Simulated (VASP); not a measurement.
# Si11N16 (a cell with a defect) in VASP: further runs

Aim: see how the results for Si11N16 (a cell with a defect) move with the level of theory and the settings. Levels: PBE, LDA, PBEsol. Tasks: single point.

Program: VASP 6.6.1. These are calculated values, not measurements. Logs are shortened: lines on timing, memory, paths and dates and some standing lists are left out, and cuts for length are marked.

## Step 1: The cell of the first run

The cell holds a defect, 27 atoms: a = 7.664 Å, b = 7.664 Å, c = 5.853 Å, α = 90.00°, β = 90.00°, γ = 120.00°.

## Step 2: Single point, PBE

INCAR reads:

```
SYSTEM = Si11N16
  ALGO = Normal
  EDIFF = 1E-6
  ENCUT = 520
  GGA = PE
  GGA_COMPAT = .FALSE.
  ISIF = 2
  ISMEAR = -1
  LASPH = .TRUE.
  LCHARG = .FALSE.
  LREAL = .FALSE.
  LWAVE = .FALSE.
  NBANDS = 81
  NELECT = 128.0
  NELM = 120
  PREC = Accurate
  SIGMA = 0.01
```

KPOINTS reads:

```
Automatic mesh
0
Gamma
  1 1 1
  0.25 0.25 0.25
```

POSCAR reads:

```
Si11N16
1.0
    7.6639217100      0.0000000000      0.0000000000
   -3.8319608600      6.6371509000      0.0000000000
    0.0000000000      0.0000000000      5.8525451500
Si N
11 16
Direct
    0.1937981289      0.8187439282      0.3891433456
    0.4138378612      0.2353562581      0.1214739881
    0.8293941759      0.5932239690      0.1139335081
    0.2016657043      0.4147433201      0.3800452526
    0.5847636390      0.7730240094      0.3645343941
    0.7822026082      0.1764990758      0.1261784371
    0.2124992614      0.8269697469      0.8682287569
    0.6344600731      0.4684761650      0.5352445679
    0.1961887932      0.4142405441      0.8831321874
    0.5884220239      0.7623343323      0.8727288503
    0.7868461446      0.1780616439      0.6299399501
    0.3258788905      0.6746019591      0.3646116254
    0.6718898666      0.3246349273      0.1337185754
    0.9358092319      0.6478927577      0.3724840978
    0.2853778658      0.9731317093      0.1326428041
    0.6723721236      0.7064026524      0.1213776198
    0.3970504503      0.3558886992      0.3747957416
    0.0441762525      0.3229412789      0.1351846043
    0.7182707527      0.0321518982      0.3749165438
    0.3345420414      0.6774842199      0.8785206894
    0.6759420486      0.3073089690      0.6577962068
    0.9709309441      0.6573117089      0.8903317901
    0.2723459815      0.9544949475      0.6244669467
    0.6485028432      0.6940624177      0.6150442086
    0.3620095136      0.3378895604      0.8998174068
    0.0535309542      0.3212217158      0.6261930333
    0.7230809835      0.0268619778      0.8780502958
```

Potentials or basis: VASP PAW PBE potentials, release 64 (Si, N).

The run is started by

```bash
> cat potpaw_PBE.64/Si/POTCAR potpaw_PBE.64/N/POTCAR > POTCAR
> mpirun -np 1 vasp_std > vasp.out
```

OUTCAR:

```text
SYSTEM = Si11N16
   EDIFF = 1E-6
   ENCUT = 520
   GGA = PE
   ISIF = 2
   ISMEAR = -1
   LASPH = .TRUE.
   LREAL = .FALSE.
   NELECT = 128.0
   NELM = 120
   PREC = Accurate

 ion  position               nearest neighbor table
   1  0.194  0.819  0.389-  23 1.65  14 1.74  15 1.82  12 1.84   7 2.81   3 2.92   7 3.05   4 3.13

   2  0.414  0.235  0.121-  25 1.66  13 1.74  15 1.74  17 1.79   8 2.98   9 2.98   3 2.99   4 3.01
                             6 3.07   7 3.09
   3  0.829  0.593  0.114-  22 1.61  14 1.67  13 1.80  16 1.80   8 2.79   1 2.92   7 2.94   2 2.99
                             6 3.03  10 3.08
   4  0.202  0.415  0.380-  12 1.73  26 1.75  17 1.77  18 1.78   5 2.85   9 2.91   9 2.94   2 3.01
                            11 3.13   1 3.13
   5  0.585  0.773  0.365-  19 1.72  12 1.73  24 1.75  16 1.75   8 2.73   4 2.85  10 2.88  10 2.98
                             6 3.02  11 3.10
   6  0.782  0.176  0.126-  13 1.72  18 1.74  19 1.74  27 1.76  11 2.90  11 2.95   5 3.02   3 3.03
                             2 3.07   9 3.10  10 3.13
   7  0.212  0.827  0.868-  22 1.65  23 1.66  20 1.81  15 1.83   1 2.81   3 2.94   1 3.05   2 3.09
                             9 3.10
   8  0.634  0.468  0.535-  21 1.59  24 1.74  17 1.83  14 2.23   5 2.73   3 2.79   2 2.98  11 3.04
                            10 3.15
   9  0.196  0.414  0.883-  25 1.65  20 1.75  26 1.78  18 1.79  10 2.85   4 2.91   4 2.94   2 2.98
                             6 3.10   7 3.10  11 3.10
  10  0.588  0.762  0.873-  20 1.72  16 1.73  24 1.73  27 1.76   9 2.85   5 2.88   5 2.98   3 3.08
                            11 3.10   6 3.13   8 3.15
  11  0.787  0.178  0.630-  21 1.60  27 1.77  26 1.77  19 1.78   6 2.90   6 2.95   8 3.04   9 3.10
                            10 3.10   5 3.10   4 3.13
  12  0.326  0.675  0.365-   4 1.73   5 1.73   1 1.84
  13  0.672  0.325  0.134-   6 1.72   2 1.74   3 1.80
  14  0.936  0.648  0.372-   3 1.67   1 1.74   8 2.23
  15  0.285  0.973  0.133-   2 1.74   1 1.82   7 1.83
  16  0.672  0.706  0.121-  10 1.73   5 1.75   3 1.80
  17  0.397  0.356  0.375-   4 1.77   2 1.79   8 1.83
  18  0.044  0.323  0.135-   6 1.74   4 1.78   9 1.79
  19  0.718  0.032  0.375-   5 1.72   6 1.74  11 1.78
  20  0.335  0.677  0.879-  10 1.72   9 1.75   7 1.81
  21  0.676  0.307  0.658-   8 1.59  11 1.60
  22  0.971  0.657  0.890-   3 1.61   7 1.65
  23  0.272  0.954  0.624-   1 1.65   7 1.66
  24  0.649  0.694  0.615-  10 1.73   8 1.74   5 1.75
  25  0.362  0.338  0.900-   9 1.65   2 1.66
  26  0.054  0.321  0.626-   4 1.75  11 1.77   9 1.78
  27  0.723  0.027  0.878-  10 1.76   6 1.76  11 1.77

  LATTYP: Found a hexagonal cell.
 ALAT       =     7.6639217100
 C/A-ratio  =     0.7636488695

  Lattice vectors:

 A1 = (   7.6639217100,   0.0000000000,   0.0000000000)
 A2 = (  -3.8319608600,   6.6371509000,   0.0000000000)
 A3 = (   0.0000000000,   0.0000000000,   5.8525451500)

Analysis of symmetry for initial positions (statically):
=====================================================================
 Subroutine PRICEL returns:
 Original cell was already a primitive cell.

 Routine SETGRP: Setting up the symmetry group for a
 hexagonal supercell.

 Subroutine GETGRP returns: Found  1 space group operations
 (whereof  1 operations were pure point group operations)
 out of a pool of 24 trial point group operations.

The static configuration has the point symmetry C_1 .

Analysis of symmetry for dynamics (positions and initial velocities):
=====================================================================
 Subroutine PRICEL returns:
 Original cell was already a primitive cell.

 Routine SETGRP: Setting up the symmetry group for a
 hexagonal supercell.

 Subroutine GETGRP returns: Found  1 space group operations
 (whereof  1 operations were pure point group operations)
 out of a pool of 24 trial point group operations.

The dynamic configuration has the point symmetry C_1 .

 Subroutine INISYM returns: Found  1 space group operations
 (whereof  1 operations are pure point group operations),
 and found     1 'primitive' translations

----------------------------------------------------------------------------------------

                                     Primitive cell

  volume of cell :     297.6991

  direct lattice vectors                    reciprocal lattice vectors
     7.663921710  0.000000000  0.000000000     0.130481500  0.075333529  0.000000000
    -3.831960860  6.637150900  0.000000000     0.000000000  0.150667058  0.000000000
     0.000000000  0.000000000  5.852545150     0.000000000  0.000000000  0.170865833

  length of vectors
     7.663921710  7.663921718  5.852545150     0.150667058  0.150667058  0.170865833

  position of ions in fractional coordinates (direct lattice)
     0.193798129  0.818743928  0.389143346
     0.413837861  0.235356258  0.121473988
     0.829394176  0.593223969  0.113933508
     0.201665704  0.414743320  0.380045253
     0.584763639  0.773024009  0.364534394
     0.782202608  0.176499076  0.126178437
[... 19 lines left out ...]
     0.053530954  0.321221716  0.626193033
     0.723080983  0.026861978  0.878050296

  ion indices of the primitive-cell ions
   primitive index   ion index
                 1           1
                 2           2
                 3           3
                 4           4
                 5           5
                 6           6
[... 19 lines left out ...]
                26          26
                27          27

----------------------------------------------------------------------------------------

 KPOINTS: Automatic mesh

Automatic generation of k-mesh.
 Grid dimensions read from file:
 generate k-points for:    1    1    1

 Generating k-lattice:

  Cartesian coordinates                     Fractional coordinates (reciprocal lattice)
     0.130481500  0.075333529  0.000000000     1.000000000 -0.000000000  0.000000000
     0.000000000  0.150667058  0.000000000     0.000000000  1.000000000  0.000000000
     0.000000000  0.000000000  0.170865833     0.000000000  0.000000000  1.000000000

  Length of vectors
     0.150667058  0.150667058  0.170865833

  Shift w.r.t. Gamma in fractional coordinates (k-lattice)
     0.250000000  0.250000000  0.250000000

 Subroutine IBZKPT returns following result:
 ===========================================

 Found      6 irreducible k-points:

 Following reciprocal coordinates:
            Coordinates               Weight
  0.250000  0.250000  0.250000      2.000000
 -0.250000  0.500000  0.250000      2.000000
  0.500000  0.250000  0.250000      2.000000
 -0.250000 -0.250000  0.250000      2.000000
  0.250000  0.500000  0.250000      2.000000
  0.500000 -0.250000  0.250000      2.000000
   k-points           NKPTS =      6   k-points in BZ     NKDIM =      6   number of bands    NBANDS=     81
   number of dos      NEDOS =    301   number of ions     NIONS =     27
   total plane-waves  NPLWV = 172800
   dimension x,y,z NGX =    60 NGY =   60 NGZ =   48
   dimension x,y,z NGXF=   120 NGYF=  120 NGZF=   96
   ions per type =              11  16
   NGX,Y,Z   is equivalent  to a cutoff of  13.02, 13.02, 13.63 a.u.
   NGXF,Y,Z  is equivalent  to a cutoff of  26.03, 26.03, 27.27 a.u.
 SYSTEM =  Si11N16
   PREC   = accura    normal or accurate (medium, high low for compatibility)
   ISTART =      0    job   : 0-new  1-cont  2-samecut
   ICHARG =      2    charge: 1-file 2-atom 10-const
   ISPIN  =      1    spin polarized calculation?
   LNONCOLLINEAR =      F non collinear calculations
   LSORBIT =      F    spin-orbit coupling
   LASPH  =      T    aspherical Exc in radial PAW
   ENCUT  =  520.0 eV  38.22 Ry    6.18 a.u.  14.25 14.25 10.88*2*pi/ulx,y,z
   NELM   =    120;   NELMIN=  2; NELMDL= -5     # of ELM steps
   EDIFF  = 0.1E-05   stopping-criterion for ELM
   LREAL  =      F    real-space projection
[... 7 lines left out ...]
   TEBEG  =    0.0;   TEEND  =   0.0 temperature during run
   PSTRESS=    0.0 pullay stress
   NELECT =     128.0000    total number of electrons
   NUPDOWN=      -1.0000    fix difference up-down
   EMIN   =  10.00;   EMAX   =-10.00  energy-range for DOS
   EFERMI =   0.00;   METHOD = LEGACY
   ISMEAR =    -1;   SIGMA  =   0.01  broadening in eV -4-tet -1-fermi 0-gaus
   EFERMI_NEDOS =   21; number of points for ismear=-14 and -15
   IALGO  =     38    algorithm
   IMIX   =      4    mixing-type and parameters
     AMIX     =   0.40;   BMIX     =  1.00
     AMIX_MAG =   1.60;   BMIX_MAG =  1.00
  volume/ion in A,a.u.               =      11.03        74.41
  Fermi-wavevector in a.u.,A,eV,Ry     =   1.235622  2.334987 20.772856  1.526762
  Thomas-Fermi vector in A             =   2.370264
   LORBIT       =      0    0 simple, 1 ext, 2 COOP (PROOUT), +10 PAW based schemes
   GGA     = PE    functional components
   LHFCALC =     F    Hartree Fock is set to
   AEXX    =    0.0000 exact exchange contribution
   IVDW    =     0    specifies the selected vdW correction
   LEPSILON=     F    determine dielectric tensor
   LRPA    =     F    only Hartree local field effects (RPA)
 non-spin polarized calculation
  energy-cutoff  :      520.00
  volume of cell :      297.70
 maximum number of plane-waves:      8005
 NGX is ok and might be reduce to    60
   NGX = 29   NGY = 29   NGZ = 21

 number of electron     128.0000000 magnetization

 Free energy of the ion-electron system (eV)
  ---------------------------------------------------
  ext. energy  EPLUGINS =         0.00000000
  ---------------------------------------------------
  free energy    TOTEN  =      -185.85785396 eV

  energy without entropy =     -185.85785396  energy(sigma->0) =     -185.85785396

 E-fermi :   6.7696     XC(G=0): -10.6824

 val. band max:        6.5273559157   @ k =  -0.2500  -0.2500   0.2500
 cond. band min:       9.3638826481   @ k =   0.5000   0.2500   0.2500
 fundamental gap:      2.8365267324
 Fermi energy:         6.7695674269

 k-point     1 :       0.2500    0.2500    0.2500
  band No.  band energies     occupation
      1     -12.0441      2.00000
      2     -11.6912      2.00000
      3     -10.8237      2.00000
      4     -10.5728      2.00000
      5     -10.3967      2.00000
      6      -9.9564      2.00000
[... 68 lines left out ...]
     75      12.2162      0.00000
     76      12.3462      0.00000

 k-point     2 :      -0.2500    0.5000    0.2500
  band No.  band energies     occupation
      1     -12.0904      2.00000
      2     -11.5944      2.00000
      3     -10.8258      2.00000
      4     -10.7097      2.00000
      5     -10.2914      2.00000
      6     -10.0929      2.00000
[... 68 lines left out ...]
     75      12.2614      0.00000
     76      12.4484      0.00000

 k-point     3 :       0.5000    0.2500    0.2500
  band No.  band energies     occupation
      1     -12.1258      2.00000
      2     -11.4947      2.00000
      3     -10.9384      2.00000
      4     -10.6611      2.00000
      5     -10.3032      2.00000
      6     -10.0420      2.00000
[... 68 lines left out ...]
     75      12.3082      0.00000
     76      12.3726      0.00000

 k-point     4 :      -0.2500   -0.2500    0.2500
  band No.  band energies     occupation
      1     -12.0561      2.00000
      2     -11.6671      2.00000
      3     -10.7922      2.00000
      4     -10.6571      2.00000
      5     -10.3638      2.00000
      6      -9.9602      2.00000
[... 68 lines left out ...]
     75      12.2531      0.00000
     76      12.3909      0.00000

 k-point     5 :       0.2500    0.5000    0.2500
  band No.  band energies     occupation
      1     -12.1022      2.00000
      2     -11.5594      2.00000
      3     -10.8107      2.00000
      4     -10.7645      2.00000
      5     -10.3198      2.00000
      6     -10.0885      2.00000
[... 68 lines left out ...]
     75      12.2157      0.00000
     76      12.3429      0.00000

 k-point     6 :       0.5000   -0.2500    0.2500
  band No.  band energies     occupation
      1     -12.1322      2.00000
      2     -11.4806      2.00000
      3     -10.8732      2.00000
      4     -10.7463      2.00000
      5     -10.2856      2.00000
      6     -10.0488      2.00000
[... 68 lines left out ...]
     75      12.2256      0.00000
     76      12.3063      0.00000
 [bands above 76 left out]

------------------------ aborting loop because EDIFF is reached ----------------------------------------

  FORCE on cell =-STRESS in cart. coord.  units (eV):
  Direction    XX          YY          ZZ          XY          YZ          ZX
  --------------------------------------------------------------------------------------
  -------------------------------------------------------------------------------------
  Total       40.7033857     48.0186166     48.7596597     -2.0612818     -2.7505864      0.6358286
  in kB      219.0602572    258.4298660    262.4180625    -11.0935469    -14.8032937      3.4219456
  external PRESSURE =     246.6360619 kB  Pullay stress =       0.0000000 kB

 VOLUME and BASIS-vectors are now :
 -----------------------------------------------------------------------------
  energy-cutoff  :      520.00
  volume of cell :      297.70
      direct lattice vectors                 reciprocal lattice vectors
     7.663921710  0.000000000  0.000000000     0.130481500  0.075333529  0.000000000
    -3.831960860  6.637150900  0.000000000     0.000000000  0.150667058  0.000000000
     0.000000000  0.000000000  5.852545150     0.000000000  0.000000000  0.170865833

 POSITION                                       TOTAL-FORCE (eV/Angst)
 -----------------------------------------------------------------------------------
     -1.65214      5.43413      2.27748        -0.031580     -0.137795      0.007225
      2.26974      1.56210      0.71093        -0.023507      0.095545     -0.007924
      4.08320      3.93732      0.66680        -0.024916     -0.088413     -0.023934
     -0.04373      2.75271      2.22423        -0.048560      0.005408      0.044399
      1.51939      5.13068      2.13345         0.027694     -0.048446      0.024903
      5.31840      1.17145      0.73847         0.070624      0.089856      0.016149
[... 19 lines left out ...]
     -0.82065      2.13200      3.66482        -0.061892     -0.072016      0.045271
      5.43870      0.17829      5.13883        -0.015035      0.052970      0.033562
 -----------------------------------------------------------------------------------
    total drift:                               -0.000020     -0.000943      0.000374

  FREE ENERGIE OF THE ION-ELECTRON SYSTEM (eV)
  ---------------------------------------------------
  free  energy   TOTEN  =      -185.8578539639 eV

  energy  without entropy=     -185.8578539639  energy(sigma->0) =     -185.85785396
```

Run time: 6.6 min. Hardware: 1 thread of AMD EPYC 7R43 (Zen 3), shared host; peak memory 0.43 GiB.

Results:

| Quantity | Value |
| --- | --- |
| Free energy | -185.8579 eV |
| Largest force | 0.183 eV/Å |

Forces in eV/Å, atoms in the order of the input:
```
Si  -0.032 -0.138  0.007
Si  -0.024  0.096 -0.008
Si  -0.025 -0.088 -0.024
Si  -0.049  0.005  0.044
Si   0.028 -0.048  0.025
Si   0.071  0.090  0.016
Si  -0.033 -0.070  0.026
Si   0.079  0.009  0.040
Si  -0.067  0.009 -0.049
Si   0.032 -0.041  0.029
Si   0.071  0.053 -0.059
N   -0.043  0.033  0.063
N    0.074  0.087 -0.060
N    0.064  0.134  0.108
N    0.018 -0.094 -0.012
N   -0.005 -0.008  0.007
N   -0.028 -0.002 -0.081
N   -0.043 -0.051  0.018
N   -0.039  0.041  0.037
N   -0.062  0.011  0.081
N   -0.031  0.002 -0.081
N    0.015  0.025 -0.169
N    0.066  0.030  0.015
N   -0.017 -0.001 -0.076
N    0.058 -0.063  0.022
N   -0.062 -0.072  0.045
N   -0.015  0.053  0.034
```

Caveat: the cell carries a net charge on a neutralising background, which shifts energy and pressure; the cell is charged against a uniform background, so pressure and absolute levels hang on convention.

(Continued in part 2 of 2.)
